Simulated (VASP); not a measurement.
A run of VASP 6.6.1 is set up as follows.

INCAR

```
PREC = Accurate
ENCUT = 600
EDIFF = 1E-6
ISMEAR = 0
SIGMA = 0.15
LREAL = F
LASPH = T
NELM = 120
ALGO = Normal
ISIF = 2
LWAVE = F
LCHARG = F
GGA = PE
NBANDS = 31
GGA_COMPAT = F
```

The input KPOINTS:

```
regular mesh
0
Gamma
  5 5 2
```

The input POSCAR:

```
Ga2SnO
1.0
    3.3459227812      0.0000000000      0.0000000000
   -1.6729613906      2.8976541276      0.0000000000
    0.0000000000      0.0000000000      9.1839336932
Ga Sn O
2 1 1
Direct
    0.0000000000      0.0000000000      0.6940527889
    0.0000000000      0.0000000000      0.3059472111
    0.0000000000      0.0000000000      0.0000000000
    0.0000000000      0.0000000000      0.5000000000
```

Potentials or basis: VASP PAW PBE potentials, release 64 (Ga_d, Sn_d, O).

Launch:

```sh
$ cat potpaw_PBE.64/Ga_d/POTCAR potpaw_PBE.64/Sn_d/POTCAR potpaw_PBE.64/O/POTCAR > POTCAR
$ mpirun -np 1 vasp_std > vasp.out
```

Problem. What does it give for the band gap on the k mesh?

Solution. Zero (bands 23 and 24 overlap by 2.28 eV).

Problem. Predict the pressure.

Solution. 0.0 GPa.

Forces on the atoms (eV/Å):
```
Ga   0.000  0.000 -0.012
Ga   0.000  0.000  0.012
Sn   0.000  0.000  0.000
O    0.000  0.000  0.000
```

Caveat: the k points lie up to 0.43 Å⁻¹ apart, too coarse for converged energies and pressures of a metal; spin-orbit coupling is left out, which moves the levels of the heavy elements.

Cost: the PBE single point behind this (4 atoms in its input) took 34 s of wall time on one MPI rank of Intel Xeon 8481C. The host was shared with other jobs, which can slow a run.
